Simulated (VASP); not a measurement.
**CaF2: single point with LDA**

Crystal: CaF2.

```
Ca F
1.0
     0.00000    5.51773    5.51773
     5.51773    0.00000    5.51773
     5.51773    5.51773    0.00000
Ca F
8 16
Direct
  0.04219 0.97193 0.99268
  0.04495 0.89456 0.52801
  0.05915 0.40587 0.03262
  0.04455 0.43152 0.49424
  0.56475 0.92193 0.01465
  0.54424 0.91369 0.52334
  0.56799 0.44864 0.00459
  0.57053 0.42192 0.51633
  0.18364 0.04286 0.15956
  0.38656 0.27427 0.35044
  0.13120 0.06325 0.66705
  0.43493 0.30967 0.90299
  0.10477 0.60650 0.14290
  0.40070 0.79610 0.41748
  0.21436 0.52201 0.63580
  0.43328 0.79679 0.87007
  0.72686 0.04426 0.09924
  0.94072 0.26515 0.42310
  0.63740 0.07012 0.62250
  0.97874 0.32734 0.85435
  0.69427 0.55111 0.15100
  0.93128 0.78192 0.40896
  0.68477 0.51857 0.65171
  0.92601 0.76164 0.86726
```

| Property | Result |
| --- | --- |
| Program | VASP 6.6.1 |
| Task | single point |
| Functional | LDA |
| Potentials or basis | VASP PAW LDA potentials, release 64 (Ca_sv, F) |
| Cutoff | 520 eV |
| k mesh | 2 × 2 × 2 |
| Occupations | fermi-dirac, width 0.05 eV |
| Spin | no spin polarisation |

| Property | Result |
| --- | --- |
| Pressure | -4.7 GPa |
| Largest force | 2.170 eV/Å |
| Band gap on the k mesh | 5.85 eV |

Forces in eV/Å, atoms in the order of the input:
```
Ca  -0.876  1.971  0.232
Ca   0.080  0.296  0.645
Ca   0.137  0.295  1.207
Ca   0.041  0.835  0.261
Ca   0.299 -0.261  0.237
Ca  -0.094 -0.691  0.216
Ca  -0.611 -0.099 -0.994
Ca   0.531 -0.055 -0.696
F   -0.578 -0.411  0.039
F   -0.340  0.388  0.808
F   -0.879  0.281  0.187
F   -0.103  0.231 -0.369
F   -0.544  0.167  0.106
F   -0.417  0.451  0.975
F   -0.380 -0.184  0.460
F    0.439  0.538 -0.105
F    0.955 -0.937 -1.190
F   -0.356 -1.292 -0.189
F    0.180  0.425  0.178
F    0.616 -0.330 -1.461
F    0.034 -0.322 -0.911
F    0.706 -0.560 -0.196
F    0.476 -0.192  0.644
F    0.683 -0.543 -0.084
```

Stress tensor (GPa, compression positive):
```
-4.70  1.06 -0.41
 1.06 -5.03  0.65
-0.41  0.65 -4.48
```

Levels at points of the mesh, in eV from the valence-band top:
| k point | band 92 | band 93 | band 94 | band 95 | band 96 | band 97 | band 98 | band 99 | band 100 | band 101 |
| --- | --- | --- | --- | --- | --- | --- | --- | --- | --- | --- |
| (0.00, 0.00, 0.00) | -0.51 | -0.33 | -0.32 | -0.30 | 0.00 | 5.85 | 6.96 | 7.14 | 7.25 | 7.83 |
| (0.50, 0.00, 0.00) | -0.52 | -0.39 | -0.35 | -0.33 | -0.02 | 6.69 | 7.04 | 7.26 | 7.30 | 7.61 |
| (0.00, 0.50, 0.00) | -0.50 | -0.40 | -0.35 | -0.34 | -0.04 | 6.77 | 6.98 | 7.24 | 7.29 | 7.55 |
| (0.00, 0.00, 0.50) | -0.47 | -0.41 | -0.38 | -0.36 | -0.03 | 6.72 | 7.12 | 7.20 | 7.33 | 7.50 |
| (0.50, 0.50, 0.50) | -0.48 | -0.45 | -0.41 | -0.37 | -0.04 | 6.75 | 6.96 | 7.24 | 7.40 | 7.47 |
| (0.50, 0.50, 0.00) | -0.43 | -0.37 | -0.32 | -0.30 | -0.02 | 6.87 | 7.12 | 7.22 | 7.44 | 7.63 |
| (0.00, 0.50, 0.50) | -0.43 | -0.41 | -0.36 | -0.32 | -0.01 | 6.83 | 7.06 | 7.28 | 7.44 | 7.64 |
| (0.50, 0.00, 0.50) | -0.44 | -0.39 | -0.34 | -0.33 | -0.01 | 6.85 | 7.04 | 7.37 | 7.39 | 7.64 |

Wall time 15 min on 1 thread of Intel(R) Xeon(R) Platinum 8488C (Sapphire Rapids), on a shared host, peak memory 0.47 GiB.

Caveat: the k points lie up to 0.49 Å⁻¹ apart; forces of over 1 eV/Å act on the atoms, so gaps and moduli don't describe the material at rest.
